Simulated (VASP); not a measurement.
Write the native input for VASP 6.6.1 that does the following.

```
Task                   : single point
Functional             : r2SCAN
Potentials or basis    : VASP PAW PBE potentials, release 64 (Fe, P, Na_pv)
Cutoff                 : 520 eV
k mesh                 : 10 × 10 × 5
Occupations            : fermi-dirac, width 0.1472 eV
Spin                   : no spin polarisation
Dipole correction      : no
Further INCAR settings : ALGO = Normal; EDIFF = 1e-06; NBANDS = 24
```

NaFe2P2:

```
CELL_PARAMETERS angstrom
1.95687 3.38939 0.00000
-1.95687 3.38939 0.00000
0.00000 0.00000 6.62563
ATOMIC_POSITIONS crystal
Fe 0.33330 0.33340 0.63180
Fe 0.66670 0.66660 0.36820
P 0.33330 0.33340 0.26060
P 0.66670 0.66660 0.73940
Na 0.00000 0.00000 0.00000
```

These files were run (other wordings do the same):

POSCAR

```
NaFe2P2
1.0
    1.9568660000      3.3893910000      0.0000000000
   -1.9568660000      3.3893910000      0.0000000000
    0.0000000000      0.0000000000      6.6256260000
Fe P Na
2 2 1
Direct
    0.3333000000      0.3334000000      0.6318000000
    0.6667000000      0.6666000000      0.3682000000
    0.3333000000      0.3334000000      0.2606000000
    0.6667000000      0.6666000000      0.7394000000
    0.0000000000      0.0000000000      0.0000000000
```

INCAR.step1

```
SYSTEM = NaFe2P2
PREC = Accurate
ENCUT = 520
ISMEAR = -1
SIGMA = 0.1472
LREAL = .FALSE.
LASPH = .TRUE.
NELM = 100
NBANDS = 24
GGA = PE
ALGO = Normal
EDIFF = 1E-4
LWAVE = .TRUE.
LCHARG = .FALSE.
```

INCAR.step2

```
SYSTEM = NaFe2P2
PREC = Accurate
ENCUT = 520
EDIFF = 1E-6
ISMEAR = -1
SIGMA = 0.1472
LREAL = .FALSE.
LASPH = .TRUE.
NELM = 100
ALGO = Normal
ISIF = 2
LWAVE = .FALSE.
LCHARG = .TRUE.
METAGGA = R2SCAN
LMIXTAU = .TRUE.
LELF = .TRUE.
LVHAR = .TRUE.
NBANDS = 24
ISTART = 1
```

KPOINTS

```
Automatic mesh
0
G
  10 10 5
  0 0 0
```

Potentials or basis: VASP PAW PBE potentials, release 64 (Fe, P, Na_pv).

Launch:

```sh
$ cat potpaw_PBE.64/Fe/POTCAR potpaw_PBE.64/P/POTCAR potpaw_PBE.64/Na_pv/POTCAR > POTCAR
$ cp INCAR.step1 INCAR
$ mpirun -np 1 vasp_std > vasp.out
$ cp INCAR.step2 INCAR
$ mpirun -np 1 vasp_std > vasp.out
```

Results of the run:

* Pressure: -17.1 GPa
* Largest force: 3.053 eV/Å
* Band gap on the k mesh: zero (an odd number of electrons rules out a gap without spin polarisation)

Caveat: the cell stands under tension; the PAW data sets were made with another functional, which shifts forces and pressure a little; the run has no spin polarisation.

It took 13 min on 1 thread of Intel(R) Xeon(R) Platinum 8559C (Emerald Rapids), on a shared host, peak memory 0.41 GiB.
